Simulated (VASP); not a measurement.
# Sc3BN2 (P4mm) in VASP: notebook

Runs on Sc3BN2. Level: PBE. Tasks: single point, relaxation of cell and atoms.

Program: VASP 6.6.1. These are calculated values, not measurements. Logs are shortened: lines on timing, memory, paths and dates and some standing lists are left out, and cuts for length are marked.

### 1 The cell of the first run

It takes space group P4mm (No. 99, tetragonal). Conventional cell: a = 4.472 Å, b = 4.472 Å, c = 4.983 Å, α = 90.00°, β = 90.00°, γ = 90.00°. Within 2.7 Å of Sc (site symmetry 2mm) lie 1 N at 2.01 Å and 2 B at 2.26 Å. Within 2.3 Å of Sc (site symmetry 4mm) lie 1 B at 1.72 Å. Within 2.3 Å of B (site symmetry 4mm) lie 5 Sc at 1.72 to 2.26 Å. N (site symmetry 2mm) has 3 Sc at 2.01 to 2.42 Å within 2.7 Å.

The cell was generated, and may not be a known phase.

### 2 Single point, PBE

Contents of INCAR:

```
SYSTEM = Sc3BN2
PREC = Accurate
ENCUT = 520
EDIFF = 1E-7
ISMEAR = 0
SIGMA = 0.1
LREAL = .FALSE.
LASPH = .TRUE.
NELM = 60
ALGO = Normal
ISIF = 2
LWAVE = .FALSE.
LCHARG = .FALSE.
GGA = PE
NBANDS = 32
```

Contents of KPOINTS:

```
regular mesh
0
G
  4 4 4
  0 0 0
```

Contents of POSCAR:

```
Sc3BN2
1.0
    4.4724492400      0.0000000000      0.0000000000
    0.0000000000      4.4724492400      0.0000000000
    0.0000000000      0.0000000000      4.9827412100
Sc B N
3 1 2
Direct
    0.5000000000      0.0000000000      0.5498234300
    0.0000000000      0.5000000000      0.5498234300
    0.0000000000      0.0000000000      0.9601538800
    0.0000000000      0.0000000000      0.6148827000
    0.5000000000      0.0000000000      0.1455137400
    0.0000000000      0.5000000000      0.1455137400
```

Potentials or basis: VASP PAW PBE potentials, release 64 (Sc_sv, B, N).

Started as:

```
cat potpaw_PBE.64/Sc_sv/POTCAR potpaw_PBE.64/B/POTCAR potpaw_PBE.64/N/POTCAR > POTCAR
mpirun -np 1 vasp_std > vasp.out
```

OUTCAR:

```text
SYSTEM = Sc3BN2
   PREC = Accurate
   ENCUT = 520
   EDIFF = 1E-7
   ISMEAR = 0
   LREAL = .FALSE.
   LASPH = .TRUE.
   NELM = 60
   ISIF = 2
   GGA = PE

 ion  position               nearest neighbor table
   1  0.500  0.000  0.550-   5 2.01   4 2.26   4 2.26   3 3.03   3 3.03   2 3.16   2 3.16   2 3.16
                             2 3.16
   2  0.000  0.500  0.550-   6 2.01   4 2.26   4 2.26   3 3.03   3 3.03   1 3.16   1 3.16   1 3.16
                             1 3.16
   3  0.000  0.000  0.960-   4 1.72   5 2.42   6 2.42   6 2.42   5 2.42   2 3.03   2 3.03   1 3.03
                             1 3.03
   4  0.000  0.000  0.615-   3 1.72   2 2.26   1 2.26   2 2.26   1 2.26
   5  0.500  0.000  0.146-   1 2.01   3 2.42   3 2.42
   6  0.000  0.500  0.146-   2 2.01   3 2.42   3 2.42

  LATTYP: Found a simple tetragonal cell.
 ALAT       =     4.4724492400
 C/A-ratio  =     1.1140967605

  Lattice vectors:

 A1 = (   4.4724492400,   0.0000000000,   0.0000000000)
 A2 = (   0.0000000000,   4.4724492400,   0.0000000000)
 A3 = (   0.0000000000,   0.0000000000,   4.9827412100)

Analysis of symmetry for initial positions (statically):
=====================================================================
 Subroutine PRICEL returns:
 Original cell was already a primitive cell.

 Routine SETGRP: Setting up the symmetry group for a
 simple tetragonal supercell.

 Subroutine GETGRP returns: Found  8 space group operations
 (whereof  8 operations were pure point group operations)
 out of a pool of 16 trial point group operations.

The static configuration has the point symmetry C_4v.

Analysis of symmetry for dynamics (positions and initial velocities):
=====================================================================
 Subroutine PRICEL returns:
 Original cell was already a primitive cell.

 Routine SETGRP: Setting up the symmetry group for a
 simple tetragonal supercell.

 Subroutine GETGRP returns: Found  8 space group operations
 (whereof  8 operations were pure point group operations)
 out of a pool of 16 trial point group operations.

The dynamic configuration has the point symmetry C_4v.

 Subroutine INISYM returns: Found  8 space group operations
 (whereof  8 operations are pure point group operations),
 and found     1 'primitive' translations

----------------------------------------------------------------------------------------

                                     Primitive cell

  volume of cell :      99.6688

  direct lattice vectors                    reciprocal lattice vectors
     4.472449240  0.000000000  0.000000000     0.223591135  0.000000000  0.000000000
     0.000000000  4.472449240  0.000000000     0.000000000  0.223591135  0.000000000
     0.000000000  0.000000000  4.982741210     0.000000000  0.000000000  0.200692743

  length of vectors
     4.472449240  4.472449240  4.982741210     0.223591135  0.223591135  0.200692743

  position of ions in fractional coordinates (direct lattice)
     0.500000000  0.000000000  0.549823430
     0.000000000  0.500000000  0.549823430
     0.000000000  0.000000000  0.960153880
     0.000000000  0.000000000  0.614882700
     0.500000000  0.000000000  0.145513740
     0.000000000  0.500000000  0.145513740

  ion indices of the primitive-cell ions
   primitive index   ion index
                 1           1
                 2           2
                 3           3
                 4           4
                 5           5
                 6           6

----------------------------------------------------------------------------------------

 KPOINTS: regular mesh

Automatic generation of k-mesh.
 Grid dimensions read from file:
 generate k-points for:    4    4    4

 Generating k-lattice:

  Cartesian coordinates                     Fractional coordinates (reciprocal lattice)
     0.055897784  0.000000000  0.000000000     0.250000000  0.000000000  0.000000000
     0.000000000  0.055897784  0.000000000     0.000000000  0.250000000  0.000000000
     0.000000000  0.000000000  0.050173186     0.000000000  0.000000000  0.250000000

  Length of vectors
     0.055897784  0.055897784  0.050173186

  Shift w.r.t. Gamma in fractional coordinates (k-lattice)
     0.000000000  0.000000000  0.000000000

 Subroutine IBZKPT returns following result:
 ===========================================

 Found     18 irreducible k-points:

 Following reciprocal coordinates:
            Coordinates               Weight
  0.000000  0.000000  0.000000      1.000000
  0.250000  0.000000  0.000000      4.000000
  0.500000  0.000000  0.000000      2.000000
  0.250000  0.250000  0.000000      4.000000
  0.500000  0.250000  0.000000      4.000000
  0.500000  0.500000  0.000000      1.000000
[... 10 lines left out ...]
  0.500000  0.250000  0.500000      4.000000
  0.500000  0.500000  0.500000      1.000000
   k-points           NKPTS =     18   k-points in BZ     NKDIM =     18   number of bands    NBANDS=     32
[... 39 lines left out ...]
  Fermi-wavevector in a.u.,A,eV,Ry     =   1.265147  2.390781 21.777449  1.600597
  Thomas-Fermi vector in A             =   2.398415
   LORBIT       =      0    0 simple, 1 ext, 2 COOP (PROOUT), +10 PAW based schemes
   GGA     = PE    functional components
   LHFCALC =     F    Hartree Fock is set to
   AEXX    =    0.0000 exact exchange contribution
   IVDW    =     0    specifies the selected vdW correction
   LEPSILON=     F    determine dielectric tensor
   LRPA    =     F    only Hartree local field effects (RPA)
 non-spin polarized calculation
 Gauss-broadening in eV      SIGMA  =   0.10
  energy-cutoff  :      520.00
  volume of cell :       99.67
 maximum number of plane-waves:      2711
 NGX is ok and might be reduce to    36

 number of electron      46.0000001 magnetization

 Free energy of the ion-electron system (eV)
  ---------------------------------------------------
  ext. energy  EPLUGINS =         0.00000000
  ---------------------------------------------------
  free energy    TOTEN  =       -38.66282902 eV

  energy without entropy =      -38.62088140  energy(sigma->0) =      -38.64185521

 E-fermi :   2.7939     XC(G=0):  -9.8373

 val. band max:        2.7852132735   @ k =   0.5000   0.2500   0.2500
 cond. band min:       2.8196617179   @ k =   0.2500   0.0000   0.0000
 fundamental gap:      0.0344484443
 Fermi energy:         2.7938566548

 k-point     1 :       0.0000    0.0000    0.0000
  band No.  band energies     occupation
      1     -45.9474      2.00000
      2     -45.8789      2.00000
      3     -45.5191      2.00000
      4     -24.8765      2.00000
      5     -24.8765      2.00000
      6     -24.8224      2.00000
[... 24 lines left out ...]
     31       6.4417      0.00000
     32       6.7468      0.00000

 k-point     2 :       0.2500    0.0000    0.0000
  band No.  band energies     occupation
      1     -45.9369      2.00000
      2     -45.8883      2.00000
      3     -45.5200      2.00000
      4     -24.8702      2.00000
      5     -24.8428      2.00000
      6     -24.8014      2.00000
[... 24 lines left out ...]
     31       6.1354      0.00000
     32       6.5584      0.00000

 k-point     3 :       0.5000    0.0000    0.0000
  band No.  band energies     occupation
      1     -45.9132      2.00000
      2     -45.9109      2.00000
      3     -45.5209      2.00000
      4     -24.8461      2.00000
      5     -24.8051      2.00000
      6     -24.7958      2.00000
[... 24 lines left out ...]
     31       5.5379      0.00000
     32       6.1639      0.00000

 k-point     4 :       0.2500    0.2500    0.0000
  band No.  band energies     occupation
      1     -45.9292      2.00000
      2     -45.8948      2.00000
      3     -45.5210      2.00000
      4     -24.9264      2.00000
      5     -24.8411      2.00000
      6     -24.7439      2.00000
[... 444 lines left out ...]
     31       6.6691      0.00000
     32       7.0046      0.00000

 k-point    17 :       0.5000    0.2500    0.5000
  band No.  band energies     occupation
      1     -45.9115      2.00000
      2     -45.9107      2.00000
      3     -45.5225      2.00000
      4     -24.9478      2.00000
      5     -24.9122      2.00000
      6     -24.6883      2.00000
[... 24 lines left out ...]
     31       6.4528      0.00000
     32       7.0849      0.00000

 k-point    18 :       0.5000    0.5000    0.5000
  band No.  band energies     occupation
      1     -45.9106      2.00000
      2     -45.9106      2.00000
      3     -45.5232      2.00000
      4     -25.0094      2.00000
      5     -24.9589      2.00000
      6     -24.6420      2.00000
[... 24 lines left out ...]
     31       6.3458      0.00000
     32       7.0498      0.00000

------------------------ aborting loop because EDIFF is reached ----------------------------------------

  FORCE on cell =-STRESS in cart. coord.  units (eV):
  Direction    XX          YY          ZZ          XY          YZ          ZX
  --------------------------------------------------------------------------------------
  -------------------------------------------------------------------------------------
  Total        5.4955148      5.4955148      5.9092982      0.0000000     -0.0000000      0.0000000
  in kB       88.3404883     88.3404883     94.9920629      0.0000000     -0.0000000      0.0000000
  external PRESSURE =      90.5576798 kB  Pullay stress =       0.0000000 kB

 VOLUME and BASIS-vectors are now :
 -----------------------------------------------------------------------------
  energy-cutoff  :      520.00
  volume of cell :       99.67
      direct lattice vectors                 reciprocal lattice vectors
     4.472449240  0.000000000  0.000000000     0.223591135  0.000000000  0.000000000
     0.000000000  4.472449240  0.000000000     0.000000000  0.223591135  0.000000000
     0.000000000  0.000000000  4.982741210     0.000000000  0.000000000  0.200692743

 POSITION                                       TOTAL-FORCE (eV/Angst)
 -----------------------------------------------------------------------------------
      2.23622      0.00000      2.73963         0.000000      0.000000     -1.622206
      0.00000      2.23622      2.73963         0.000000      0.000000     -1.622206
      0.00000      0.00000      4.78420         0.000000      0.000000     13.043211
      0.00000      0.00000      3.06380         0.000000      0.000000     -8.074246
      2.23622      0.00000      0.72506         0.000000      0.000000     -0.862276
      0.00000      2.23622      0.72506        -0.000000      0.000000     -0.862276
 -----------------------------------------------------------------------------------
    total drift:                                0.000000      0.000000      0.000616

  FREE ENERGIE OF THE ION-ELECTRON SYSTEM (eV)
  ---------------------------------------------------
  free  energy   TOTEN  =       -38.6628290155 eV

  energy  without entropy=      -38.6208813973  energy(sigma->0) =      -38.64185521
```

It took 1.8 min on 1 thread of Intel Xeon Platinum 8375C at 2.90GHz (Ice Lake), shared host; peak memory 0.24 GiB.

Results:

| Property | Result |
| --- | --- |
| Free energy | -38.6628 eV |
| Pressure | 9.1 GPa |
| Largest force | 13.043 eV/Å |
| Band gap on the k mesh | zero (bands 23 and 24 overlap by 0.53 eV) |

Forces on the atoms (eV/Å):
```
Sc   0.000  0.000 -1.622
Sc   0.000  0.000 -1.622
Sc   0.000  0.000 13.043
B    0.000  0.000 -8.074
N    0.000  0.000 -0.862
N    0.000  0.000 -0.862
```

Caveat: the cell stands under pressure; forces of over 1 eV/Å act on the atoms, so gaps and moduli don't describe the material at rest.

### 3 Relaxation of cell and atoms, PBE

Contents of INCAR:

```
ALGO = Normal
EDIFF = 1E-6
EDIFFG = -0.04
ENCUT = 600
GGA = PE
IBRION = 2
ISIF = 3
ISMEAR = 0
LASPH = T
LCHARG = F
LREAL = F
LWAVE = F
NELM = 80
NSW = 90
PREC = Accurate
SIGMA = 0.1
```

Contents of KPOINTS:

```
k-points
0
Gamma
  4 4 4
```

POSCAR is that of step 2.

Potentials or basis: VASP PAW PBE potentials, release 64 (Sc_sv, B, N).

Started as:

```
cat potpaw_PBE.64/Sc_sv/POTCAR potpaw_PBE.64/B/POTCAR potpaw_PBE.64/N/POTCAR > POTCAR
mpirun -np 1 vasp_std > vasp.out
```

Wall time 19 min (1 thread of Intel Xeon Platinum 8375C at 2.90GHz (Ice Lake), shared host); peak memory 0.25 GiB.

The run converged. Its results:

| Property | Result |
| --- | --- |
| Free energy | -43.5707 eV |
| Relaxed volume | 16.71 Å³/atom |
| Relaxed cell | a = 4.840 Å, b = 4.840 Å, c = 4.280 Å, α = 90.00°, β = 90.00°, γ = 90.00° |
| Space group after relaxing (to 0.1 Å) | P4/mmm (No. 123) |
| Energy gained by relaxing | 817.3 meV/atom |
| Ionic steps | 18 |
| Pressure after relaxing | 0.1 GPa |
| Largest force after relaxing | 0.032 eV/Å |
| Band gap on the k mesh | zero (bands 23 and 24 overlap by 1.75 eV) |

Forces in eV/Å, atoms in the order of the input:
```
Sc   0.000  0.000  0.022
Sc   0.000  0.000  0.022
Sc   0.000  0.000 -0.010
B    0.000  0.000 -0.032
N    0.000  0.000  0.000
N    0.000  0.000  0.000
```

Stress tensor (GPa, compression positive):
```
 0.25  0.00  0.00
 0.00  0.25  0.00
 0.00  0.00 -0.09
```

The path:
```csv
step,energy change (eV),largest force (eV/Å),pressure (GPa),volume (Å³)
1,0.0000,13.0436,9.04,99.67
2,-3.0874,1.3069,-6.62,113.81
3,-3.1929,1.9021,-5.16,108.91
4,-3.2337,1.2121,-5.97,110.45
5,-3.5956,2.0610,4.68,101.18
6,-3.6457,1.4350,1.41,103.37
7,-4.0513,1.3108,0.96,101.92
8,-4.4851,1.7211,8.89,96.39
9,-4.5295,1.7031,3.26,99.14
10,-4.6114,1.6988,4.91,98.04
11,-4.8584,0.5227,0.93,100.52
12,-4.8642,0.6907,0.45,101.01
13,-4.8849,0.3098,-0.29,101.21
14,-4.8894,0.4645,-0.80,101.36
15,-4.8990,0.2563,-0.35,100.77
16,-4.9032,0.0880,0.26,100.04
17,-4.9032,0.0870,0.25,100.07
18,-4.9040,0.0324,0.14,100.26
```

Final structure:
```xyz
6
Lattice="4.8400 0.0000 0.0000 0.0000 4.8400 0.0000 0.0000 0.0000 4.2798" Properties=species:S:1:pos:R:3 pbc="T T T"
Sc    2.4200    0.0000    2.4700
Sc    0.0000    2.4200    2.4700
Sc    0.0000    0.0000    0.3339
B     0.0000    0.0000    2.4750
N     2.4200    0.0000    0.3320
N     0.0000    2.4200    0.3320
```

Levels at points of the mesh, in eV from the Fermi level:
| k point | band 19 | band 20 | band 21 | band 22 | band 23 | band 24 | band 25 | band 26 | band 27 |
| --- | --- | --- | --- | --- | --- | --- | --- | --- | --- |
| (0.00, 0.00, 0.00) | -0.32 | -0.01 | 0.18 | 0.18 | 0.63 | 1.06 | 1.06 | 1.68 | 1.68 |
| (0.50, 0.00, 0.00) | -0.95 | -0.77 | -0.66 | -0.37 | 0.91 | 1.28 | 1.30 | 1.57 | 2.17 |
| (0.50, 0.50, 0.00) | -1.76 | -1.40 | -0.68 | -0.68 | 0.14 | 0.67 | 2.05 | 2.05 | 2.06 |
| (0.00, 0.00, 0.50) | -2.02 | -1.23 | -0.61 | -0.61 | -0.47 | -0.47 | 0.09 | 1.00 | 3.52 |
| (0.50, 0.00, 0.50) | -1.52 | -1.37 | -1.37 | -1.36 | -1.03 | -0.84 | 1.02 | 1.87 | 2.70 |
| (0.50, 0.50, 0.50) | -2.61 | -1.86 | -1.55 | -1.55 | -0.76 | -0.05 | 1.96 | 2.10 | 2.10 |

### 4 Single point, PBE, collinear spin, ferromagnetic start

Contents of INCAR:

```
PREC = Accurate
ENCUT = 520
EDIFF = 1E-6
ISMEAR = 0
SIGMA = 0.1
LREAL = F
LASPH = T
NELM = 150
ALGO = Normal
ISIF = 2
LWAVE = F
LCHARG = F
ISPIN = 2
MAGMOM = 0 0 0 0 1 1
LORBIT = 11
LMAXMIX = 4
GGA = PE
NBANDS = 36
```

Contents of KPOINTS:

```
regular mesh
0
Gamma
  4 4 4
```

POSCAR is that of step 3.

Started as:

```
cat potpaw_PBE.64/Sc_sv/POTCAR potpaw_PBE.64/B/POTCAR potpaw_PBE.64/N/POTCAR > POTCAR
mpirun -np 1 vasp_std > vasp.out
```

Wall time 7 min (1 thread of Intel Xeon Platinum 8375C at 2.90GHz (Ice Lake), shared host); peak memory 0.32 GiB.

The run converged. Its results:

```
Free energy                                           : -38.7352 eV
Pressure                                              : 9.3 GPa
Largest force                                         : 12.961 eV/Å
Net moment                                            : 0.52 μB per cell
Site moments                                          : Sc -0.06, -0.07 (each value once); B -0.03; N +0.31 μB
Valence electrons inside the program's atomic spheres : Sc 9.67, 9.85 (each value once); B 2.09; N 3.52
```

Forces on the atoms (eV/Å):
```
Sc   0.000  0.000 -1.630
Sc   0.000  0.000 -1.630
Sc   0.000  0.000 12.961
B    0.000  0.000 -8.087
N    0.000  0.000 -0.808
N    0.000  0.000 -0.808
```

Stress tensor (GPa, compression positive):
```
9.41 0.00 0.00
0.00 9.41 0.00
0.00 0.00 9.02
```

Levels at points of the mesh, in eV from the Fermi level:
Spin up:
```
           k point  band 20  band 21  band 22  band 23  band 24  band 25  band 26  band 27
(0.00, 0.00, 0.00)    -1.09    -1.09    -0.74    -0.12    -0.12     0.30     0.68     2.73
(0.50, 0.00, 0.00)    -1.41    -1.30    -1.26    -1.08     0.32     0.78     1.46     2.12
(0.50, 0.50, 0.00)    -1.05    -1.05    -0.88     0.17     0.17     0.62     1.78     1.78
(0.00, 0.00, 0.50)    -1.19    -1.19    -0.67    -0.51    -0.29    -0.29     0.39     3.51
(0.50, 0.00, 0.50)    -1.79    -1.50    -1.47    -1.17    -0.02     0.57     1.44     2.62
(0.50, 0.50, 0.50)    -1.81    -1.81    -1.12     0.03     0.12     1.08     1.90     1.90
```
Spin down:
| k point | band 19 | band 20 | band 21 | band 22 | band 23 | band 24 | band 25 | band 26 | band 27 | band 28 |
| --- | --- | --- | --- | --- | --- | --- | --- | --- | --- | --- |
| (0.00, 0.00, 0.00) | -1.07 | -0.98 | -0.98 | -0.87 | 0.22 | 0.55 | 0.65 | 0.65 | 2.71 | 3.00 |
| (0.50, 0.00, 0.00) | -1.18 | -1.17 | -0.95 | -0.79 | -0.51 | 0.26 | 0.71 | 1.48 | 2.16 | 2.35 |
| (0.50, 0.50, 0.00) | -2.20 | -0.81 | -0.81 | -0.56 | 0.14 | 0.51 | 1.27 | 1.64 | 1.64 | 2.31 |
| (0.00, 0.00, 0.50) | -1.97 | -1.15 | -1.15 | -0.88 | -0.80 | 0.31 | 0.42 | 0.42 | 3.45 | 3.60 |
| (0.50, 0.00, 0.50) | -1.89 | -1.60 | -1.04 | -0.85 | -0.70 | 0.00 | 0.23 | 1.36 | 2.46 | 2.57 |
| (0.50, 0.50, 0.50) | -2.41 | -1.66 | -1.66 | -0.84 | 0.12 | 0.76 | 1.06 | 1.74 | 1.74 | 3.31 |

Caveat: the cell stands under pressure; a moment this small can come from the mesh or the smearing; forces of over 1 eV/Å act on the atoms, so gaps and moduli don't describe the material at rest.

### 5 Summary

| task | spin | cell | cutoff (eV) | gap on the mesh (eV) | pressure (GPa) | largest force (eV/Å) |
| --- | --- | --- | --- | --- | --- | --- |
| single point | off | as given | 520 | none | 9.1 | 13.04 |
| relaxation of cell and atoms | off | relaxed | 600 | none | 0.1 | 0.03 |
| single point | collinear, ferromagnetic start | as given | 520 | none | 9.3 | 12.96 |

Alike in all rows: level PBE; potentials or basis VASP PAW PBE potentials, release 64 (Sc_sv, B, N); k mesh 4 × 4 × 4; smearing gaussian 0.1 eV.

Caveats: the cell stands under pressure (at least some runs); forces of over 1 eV/Å act on the atoms, so gaps and moduli don't describe the material at rest (at least some runs); a moment this small can come from the mesh or the smearing (at least some runs).

Absolute energies hang on the potentials; compare differences alone.

The gap in the log of VASP goes by the Fermi energy; the results here count the filled bands.